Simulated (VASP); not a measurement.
# RaF2 (Fm-3m) in VASP: settings compared

RaF2 is run at these levels: PBE+D3(BJ), r2SCAN; tasks: relaxation of cell and atoms, single point.

Everything below comes from runs of VASP 6.6.1. Logs are shortened: lines on timing, memory, paths and dates and some standing lists are left out, and cuts for length are marked.

## 1. The cell of the first run

Symmetry: Fm-3m, No. 225, cubic system. Conventional cell: a = 6.368 Å, b = 6.368 Å, c = 6.368 Å, α = 90.00°, β = 90.00°, γ = 90.00°. Ra (site symmetry m-3m) has 8 F at 2.76 Å within 3.6 Å. F (site symmetry -43m) has 4 Ra at 2.76 Å and 6 F at 3.18 Å within 3.6 Å.

## 2. Relaxation of cell and atoms, PBE+D3(BJ)

INCAR reads:

```
PREC = Accurate
ENCUT = 600
EDIFF = 1E-7
ISMEAR = -1
SIGMA = 0.05
LREAL = F
LASPH = T
NELM = 120
ALGO = Normal
ISIF = 3
LWAVE = F
LCHARG = F
GGA = PE
IVDW = 12
IBRION = 2
NSW = 60
EDIFFG = -0.01
GGA_COMPAT = F
NELMIN = 4
```

KPOINTS reads:

```
regular mesh
0
Gamma
  7 7 7
```

POSCAR reads:

```
RaF2
1.0
    0.0000000000      3.1840000000      3.1840000000
    3.1840000000      0.0000000000      3.1840000000
    3.1840000000      3.1840000000      0.0000000000
Ra F
1 2
Direct
    0.0000000000      0.0000000000      0.0000000000
    0.7500000000      0.7500000000      0.7500000000
    0.2500000000      0.2500000000      0.2500000000
```

Potentials or basis: VASP PAW PBE potentials, release 64 (Ra_sv, F).

Run with:

```
cat potpaw_PBE.64/Ra_sv/POTCAR potpaw_PBE.64/F/POTCAR > POTCAR
mpirun -np 1 vasp_std > vasp.out
```

OUTCAR:

```text
PREC = Accurate
   ENCUT = 600
   EDIFF = 1E-7
   ISMEAR = -1
   LREAL = F
   LASPH = T
   NELM = 120
   ISIF = 3
   GGA = PE
   IVDW = 12
   IBRION = 2
   NSW = 60
   EDIFFG = -0.01
   NELMIN = 4
 IVDW          = 12

 ion  position               nearest neighbor table
   1  0.000  0.000  0.000-   2 2.76   2 2.76   2 2.76   3 2.76   3 2.76   3 2.76   3 2.76   2 2.76

   2  0.750  0.750  0.750-   1 2.76   1 2.76   1 2.76   1 2.76
   3  0.250  0.250  0.250-   1 2.76   1 2.76   1 2.76   1 2.76

  LATTYP: Found a face centered cubic cell.
 ALAT       =     6.3680000000

  Lattice vectors:

 A1 = (   0.0000000000,   3.1840000000,   3.1840000000)
 A2 = (   3.1840000000,   0.0000000000,   3.1840000000)
 A3 = (   3.1840000000,   3.1840000000,   0.0000000000)

Analysis of symmetry for initial positions (statically):
=====================================================================
 Subroutine PRICEL returns:
 Original cell was already a primitive cell.

 Routine SETGRP: Setting up the symmetry group for a
 face centered cubic supercell.

 Subroutine GETGRP returns: Found 48 space group operations
 (whereof 48 operations were pure point group operations)
 out of a pool of 48 trial point group operations.

The static configuration has the point symmetry O_h .

Analysis of symmetry for dynamics (positions and initial velocities):
=====================================================================
 Subroutine PRICEL returns:
 Original cell was already a primitive cell.

 Routine SETGRP: Setting up the symmetry group for a
 face centered cubic supercell.

 Subroutine GETGRP returns: Found 48 space group operations
 (whereof 48 operations were pure point group operations)
 out of a pool of 48 trial point group operations.

The dynamic configuration has the point symmetry O_h .

 Subroutine INISYM returns: Found 48 space group operations
 (whereof 48 operations are pure point group operations),
 and found     1 'primitive' translations

----------------------------------------------------------------------------------------

                                     Primitive cell

  volume of cell :      64.5579

  direct lattice vectors                    reciprocal lattice vectors
     0.000000000  3.184000000  3.184000000    -0.157035176  0.157035176  0.157035176
     3.184000000  0.000000000  3.184000000     0.157035176 -0.157035176  0.157035176
     3.184000000  3.184000000  0.000000000     0.157035176  0.157035176 -0.157035176

  length of vectors
     4.502855983  4.502855983  4.502855983     0.271992903  0.271992903  0.271992903

  position of ions in fractional coordinates (direct lattice)
     0.000000000  0.000000000  0.000000000
     0.750000000  0.750000000  0.750000000
     0.250000000  0.250000000  0.250000000

  ion indices of the primitive-cell ions
   primitive index   ion index
                 1           1
                 2           2
                 3           3

----------------------------------------------------------------------------------------

 KPOINTS: regular mesh

Automatic generation of k-mesh.
 Grid dimensions read from file:
 generate k-points for:    7    7    7

 Generating k-lattice:

  Cartesian coordinates                     Fractional coordinates (reciprocal lattice)
    -0.022433597  0.022433597  0.022433597     0.142857143  0.000000000  0.000000000
     0.022433597 -0.022433597  0.022433597     0.000000000  0.142857143  0.000000000
     0.022433597  0.022433597 -0.022433597     0.000000000  0.000000000  0.142857143

[... 52 lines left out ...]
   LREAL  =      F    real-space projection
   EDIFFG = -.1E-01   stopping-criterion for IOM
   NSW    =     60    number of steps for IOM
   IBRION =      2    ionic relax: 0-MD 1-quasi-New 2-CG
   NFREE  =      1    steps in history (QN), initial steepest desc. (CG)
   ISIF   =      3    stress and relaxation
   ISYM   =      2    0-nonsym 1-usesym 2-fastsym
   POTIM  = 0.5000    time-step for ionic-motion
   TEBEG  =    0.0;   TEEND  =   0.0 temperature during run
   PSTRESS=    0.0 pullay stress
   NELECT =      24.0000    total number of electrons
   NUPDOWN=      -1.0000    fix difference up-down
   EMIN   =  10.00;   EMAX   =-10.00  energy-range for DOS
   EFERMI =   0.00;   METHOD = LEGACY
   ISMEAR =    -1;   SIGMA  =   0.05  broadening in eV -4-tet -1-fermi 0-gaus
   EFERMI_NEDOS =   21; number of points for ismear=-14 and -15
   IALGO  =     38    algorithm
   IMIX   =      4    mixing-type and parameters
     AMIX     =   0.40;   BMIX     =  1.00
     AMIX_MAG =   1.60;   BMIX_MAG =  1.00
  volume/ion in A,a.u.               =      21.52       145.22
  Fermi-wavevector in a.u.,A,eV,Ry     =   1.177142  2.224476 18.853093  1.385663
  Thomas-Fermi vector in A             =   2.313494
   LORBIT       =      0    0 simple, 1 ext, 2 COOP (PROOUT), +10 PAW based schemes
   GGA     = PE    functional components
   LHFCALC =     F    Hartree Fock is set to
   AEXX    =    0.0000 exact exchange contribution
   IVDW    =    12    specifies the selected vdW correction
   LEPSILON=     F    determine dielectric tensor
   LRPA    =     F    only Hartree local field effects (RPA)
 conjugate gradient relaxation of ions
 non-spin polarized calculation
  energy-cutoff  :      600.00
  volume of cell :       64.56
 maximum number of plane-waves:      2170
   NGX = 17   NGY = 17   NGZ = 17

--------------------------------------- Ionic step        1  -------------------------------------------

 number of electron      24.0000007 magnetization

 Free energy of the ion-electron system (eV)
  ---------------------------------------------------
  ext. energy  EPLUGINS =         0.00000000
  ---------------------------------------------------
  free energy    TOTEN  =       -16.32631487 eV

  energy without entropy =      -16.32631487  energy(sigma->0) =      -16.32631487

------------------------ aborting loop because EDIFF is reached ----------------------------------------

 Edisp (eV)   -0.39017

 E8    (eV) :    -0.1933

  FORCE on cell =-STRESS in cart. coord.  units (eV):
  Direction    XX          YY          ZZ          XY          YZ          ZX
  --------------------------------------------------------------------------------------
  -------------------------------------------------------------------------------------
  Total       0.27651     0.27651     0.27651    -0.00000    -0.00000     0.00000
  in kB       6.86225     6.86225     6.86225    -0.00000    -0.00000     0.00000
  external pressure =        6.86 kB  Pullay stress =        0.00 kB

 VOLUME and BASIS-vectors are now :
 -----------------------------------------------------------------------------
  energy-cutoff  :      600.00
  volume of cell :       64.56
      direct lattice vectors                 reciprocal lattice vectors
     0.000000000  3.184000000  3.184000000    -0.157035176  0.157035176  0.157035176
     3.184000000  0.000000000  3.184000000     0.157035176 -0.157035176  0.157035176
     3.184000000  3.184000000  0.000000000     0.157035176  0.157035176 -0.157035176

 POSITION                                       TOTAL-FORCE (eV/Angst)
 -----------------------------------------------------------------------------------
      0.00000      0.00000      0.00000        -0.000000     -0.000000      0.000000
      4.77600      4.77600      4.77600         0.000000     -0.000000     -0.000000
      1.59200      1.59200      1.59200         0.000000      0.000000      0.000000
 -----------------------------------------------------------------------------------
    total drift:                                0.000000      0.000000      0.000000

  FREE ENERGIE OF THE ION-ELECTRON SYSTEM (eV)
  ---------------------------------------------------
  free  energy   TOTEN  =       -16.7164863217 eV

  energy  without entropy=      -16.7164863216  energy(sigma->0) =      -16.71648632

--------------------------------------- Ionic step        2  -------------------------------------------

 number of electron      23.9999998 magnetization

 Free energy of the ion-electron system (eV)
  ---------------------------------------------------
  ext. energy  EPLUGINS =         0.00000000
  ---------------------------------------------------
  free energy    TOTEN  =       -16.33363209 eV

  energy without entropy =      -16.33363209  energy(sigma->0) =      -16.33363209

 E-fermi :   0.0910     XC(G=0):  -8.7012

 val. band max:       -1.0733112161   @ k =   0.4286   0.2857   0.1429
 cond. band min:       4.9554855107   @ k =   0.0000   0.0000   0.0000
 fundamental gap:      6.0287967268
 Fermi energy:         0.0909828542

 k-point     1 :       0.0000    0.0000    0.0000
  band No.  band energies     occupation
      1     -25.9040      2.00000
      2     -20.0954      2.00000
      3     -20.0297      2.00000
      4      -7.4629      2.00000
      5      -7.4629      2.00000
      6      -7.4629      2.00000
[... 357 lines left out ...]
      3     -20.1827      2.00000
      4      -7.9661      2.00000
      5      -7.7459      2.00000
      6      -7.6165      2.00000
[... 8 lines left out ...]
     15       9.1357      0.00000
     16       9.5241      0.00000

------------------------ aborting loop because EDIFF is reached ----------------------------------------

 Edisp (eV)   -0.38492

 E8    (eV) :    -0.1907

  FORCE on cell =-STRESS in cart. coord.  units (eV):
  Direction    XX          YY          ZZ          XY          YZ          ZX
  --------------------------------------------------------------------------------------
  -------------------------------------------------------------------------------------
  Total      -0.00005    -0.00005    -0.00005     0.00000     0.00000     0.00000
  in kB      -0.00131    -0.00131    -0.00131     0.00000     0.00000     0.00000
  external pressure =       -0.00 kB  Pullay stress =        0.00 kB

 VOLUME and BASIS-vectors are now :
 -----------------------------------------------------------------------------
  energy-cutoff  :      600.00
  volume of cell :       65.42
      direct lattice vectors                 reciprocal lattice vectors
    -0.000000000  3.198157546  3.198157546    -0.156340015  0.156340015  0.156340015
     3.198157546  0.000000000  3.198157546     0.156340015 -0.156340015  0.156340015
     3.198157546  3.198157546  0.000000000     0.156340015  0.156340015 -0.156340015

 POSITION                                       TOTAL-FORCE (eV/Angst)
 -----------------------------------------------------------------------------------
      6.39632      3.19816      3.19816        -0.000000      0.000000     -0.000000
      4.79724      4.79724      4.79724        -0.000000      0.000000      0.000000
      1.59908      1.59908      1.59908         0.000000     -0.000000      0.000000
 -----------------------------------------------------------------------------------
    total drift:                                0.000000      0.000000      0.000000

  FREE ENERGIE OF THE ION-ELECTRON SYSTEM (eV)
  ---------------------------------------------------
  free  energy   TOTEN  =       -16.7185491249 eV

  energy  without entropy=      -16.7185491248  energy(sigma->0) =      -16.71854912

 reached required accuracy - stopping structural energy minimisation
```

Run time: 63 s. Hardware: 1 thread of AMD EPYC 7R43 (Zen 3), shared host; peak memory 0.2 GiB.

Results:

```yaml
Free_energy: -16.7185 eV
Relaxed_volume: 21.81 Å³/atom
Relaxed_cell: a = 4.523 Å, b = 4.523 Å, c = 4.523 Å, α = 60.00°, β = 60.00°, γ = 60.00°
Space_group_after_relaxing_to_0.1_Å: Fm-3m (No. 225)
Energy_gained_by_relaxing: 0.7 meV/atom
Ionic_steps: 2
Pressure_after_relaxing: 0.0 GPa
Band_gap_on_the_k_mesh: 6.03 eV (least direct gap 6.16 eV)
Dispersion_energy_per_atom: -0.128 eV
```

Step by step:
```csv
step,energy change (eV),largest force (eV/Å),pressure (GPa),volume (Å³)
1,0.0000,0.0000,0.69,64.56
2,-0.0021,0.0000,0.00,65.42
```

Final structure:
```yaml
crystal:
  lattice:
    - [0.00000, 3.19816, 3.19816]
    - [3.19816, 0.00000, 3.19816]
    - [3.19816, 3.19816, 0.00000]
  atoms:
    - { symbol: Ra, position: [0.00000, 0.00000, 0.00000] }
    - { symbol: F, position: [0.75000, 0.75000, 0.75000] }
    - { symbol: F, position: [0.25000, 0.25000, 0.25000] }
```

Caveat: spin-orbit coupling is left out, which moves the levels of the heavy elements; an odd mesh through Γ misses points on the zone boundary, where band edges can lie.

## 3. Single point, r2SCAN

INCAR reads:

```
SYSTEM = RaF2
PREC = Accurate
ENCUT = 1400
EDIFF = 1E-8
ISMEAR = 0
SIGMA = 0.02
LREAL = .False.
LASPH = .True.
NELM = 100
ALGO = Normal
ISIF = 2
LWAVE = .False.
LCHARG = .False.
METAGGA = R2SCAN
LMIXTAU = .True.
ADDGRID = .False.
```

KPOINTS reads:

```
regular mesh
0
Gamma
  11 11 11
  0 0 0
```

POSCAR is that of step 2.

Potentials or basis: VASP PAW PBE potentials, release 64 (Ra_sv, F_h).

Run with:

```
cat potpaw_PBE.64/Ra_sv/POTCAR potpaw_PBE.64/F_h/POTCAR > POTCAR
mpirun -np 1 vasp_std > vasp.out
```

It took 33 min on 1 thread of Intel Xeon Platinum 8259CL at 2.50GHz (Skylake/Cascade Lake), shared host; peak memory 0.73 GiB.

It converged, with:

| Quantity | Value |
| --- | --- |
| Free energy | -82.9060 eV |
| Pressure | 0.5 GPa |
| Band gap on the k mesh | 6.65 eV (least direct gap 6.82 eV) |

Levels at points of the mesh, in eV from the valence-band top:
| k point | band 10 | band 11 | band 12 | band 13 | band 14 | band 15 |
| --- | --- | --- | --- | --- | --- | --- |
| (0.00, 0.00, 0.00) | -0.16 | -0.16 | -0.16 | 6.65 | 10.57 | 10.57 |

Caveat: the PAW data sets were made with another functional, which shifts forces and pressure a little; spin-orbit coupling is left out, which moves the levels of the heavy elements; an odd mesh through Γ misses points on the zone boundary, where band edges can lie. r2SCAN opens gaps a little over a GGA but as a rule still falls short of measured ones.

## 4. Single point, r2SCAN

Edit INCAR of step 3 so:

```diff
@@ -2,6 +2,6 @@
 PREC = Accurate
-ENCUT = 1400
-EDIFF = 1E-8
+ENCUT = 500
+EDIFF = 1E-6
 ISMEAR = 0
-SIGMA = 0.02
+SIGMA = 0.05
 LREAL = .False.
```

KPOINTS reads:

```
regular mesh
0
Gamma
  2 2 2
  0 0 0
```

POSCAR is that of step 3.

Potentials or basis: VASP PAW PBE potentials, release 64 (Ra_sv, F_h).

Run with:

```
cat potpaw_PBE.64/Ra_sv/POTCAR potpaw_PBE.64/F_h/POTCAR > POTCAR
mpirun -np 1 vasp_std > vasp.out
```

OUTCAR:

```text
SYSTEM = RaF2
   PREC = Accurate
   ENCUT = 500
   EDIFF = 1E-6
   ISMEAR = 0
   LREAL = .False.
   LASPH = .True.
   NELM = 100
   ISIF = 2
   METAGGA = R2SCAN

 Found      3 irreducible k-points:

 Following reciprocal coordinates:
            Coordinates               Weight
  0.000000  0.000000  0.000000      1.000000
  0.500000  0.000000  0.000000      4.000000
  0.500000  0.500000  0.000000      3.000000
   k-points           NKPTS =      3   k-points in BZ     NKDIM =      3   number of bands    NBANDS=     16
   number of dos      NEDOS =    301   number of ions     NIONS =      3
[... 132 lines left out ...]
  Direction    XX          YY          ZZ          XY          YZ          ZX
  --------------------------------------------------------------------------------------
  -------------------------------------------------------------------------------------
  Total      -29.3587695    -29.3587695    -29.3587695     -0.0000000     -0.0000000      0.0000000
  in kB     -728.6169306   -728.6169306   -728.6169306     -0.0000000     -0.0000000      0.0000000
  external PRESSURE =    -728.6169306 kB  Pullay stress =       0.0000000 kB

 VOLUME and BASIS-vectors are now :
 -----------------------------------------------------------------------------
  energy-cutoff  :      500.00
  volume of cell :       64.56
      direct lattice vectors                 reciprocal lattice vectors
     0.000000000  3.184000000  3.184000000    -0.157035176  0.157035176  0.157035176
     3.184000000  0.000000000  3.184000000     0.157035176 -0.157035176  0.157035176
     3.184000000  3.184000000  0.000000000     0.157035176  0.157035176 -0.157035176

 POSITION                                       TOTAL-FORCE (eV/Angst)
 -----------------------------------------------------------------------------------
      0.00000      0.00000      0.00000        -0.000000      0.000000      0.000000
      4.77600      4.77600      4.77600        -0.000000     -0.000000     -0.000000
      1.59200      1.59200      1.59200         0.000000      0.000000      0.000000
 -----------------------------------------------------------------------------------
    total drift:                                0.000000      0.000000      0.000000

  FREE ENERGIE OF THE ION-ELECTRON SYSTEM (eV)
  ---------------------------------------------------
  free  energy   TOTEN  =       -82.1898904726 eV

  energy  without entropy=      -82.1898904726  energy(sigma->0) =      -82.18989047
```

stdout:

```text
POSCAR found type information on POSCAR RaF
 POSCAR found :  2 types and       3 ions
 scaLAPACK will be used
 -----------------------------------------------------------------------------
|                                                                             |
|                                                                             |
|     You enforced a specific xc type in the INCAR file but a different       |
|     I HOPE YOU KNOW WHAT YOU ARE DOING!                                     |
|                                                                             |
 -----------------------------------------------------------------------------

 LDA part: xc-table for (None), standard interpolation
 POSCAR, INCAR and KPOINTS ok, starting setup
 FFT: planning ... GRIDC
 FFT: planning ... GRID_SOFT
 FFT: planning ... GRID
 WAVECAR not read
 entering main loop
```

Run time: 46 s. Hardware: 1 thread of Intel Xeon Platinum 8259CL at 2.50GHz (Skylake/Cascade Lake), shared host; peak memory 0.23 GiB.

The run converged, but its numbers aren't listed here, since they failed a check.

Caveat: the k points lie up to 0.85 Å⁻¹ apart; the cutoff lies under the usual one of these potentials, which adds a basis-set error; the PAW data sets were made with another functional, which shifts forces and pressure a little; spin-orbit coupling is left out, which moves the levels of the heavy elements.

## 5. For comparison

An earlier run on the cell of the first run above: functional PBE; potentials or basis VASP PAW PBE potentials, release 64 (Ra_sv, F); cutoff 520 eV; k mesh 7 × 7 × 7; occupations fermi-dirac, width 0.05 eV; no spin polarisation.

* Pressure: 1.8 GPa
* Band gap on the k mesh: 6.08 eV (least direct gap 6.22 eV)

## 6. The runs side by side

```csv
task,level,potentials or basis,cell,k mesh,cutoff (eV),smearing,dipole correction,gap on the mesh (eV),pressure (GPa)
relaxation of cell and atoms,PBE+D3(BJ),"VASP PAW PBE potentials, release 64 (Ra_sv, F)",relaxed,7 × 7 × 7,600,fermi-dirac 0.05 eV,no,6.03,0.0
single point,r2SCAN,"VASP PAW PBE potentials, release 64 (Ra_sv, F_h)",as given,11 × 11 × 11,1400,gaussian 0.02 eV,-,6.65,0.5
single point,PBE,"VASP PAW PBE potentials, release 64 (Ra_sv, F)",as given,7 × 7 × 7,520,fermi-dirac 0.05 eV,-,6.08,1.8
```

Alike in all rows: no spin polarisation.

Caveats: spin-orbit coupling is left out, which moves the levels of the heavy elements; an odd mesh through Γ misses points on the zone boundary, where band edges can lie; the PAW data sets were made with another functional, which shifts forces and pressure a little (at least some runs).

Absolute energies hang on the potentials; compare differences alone.
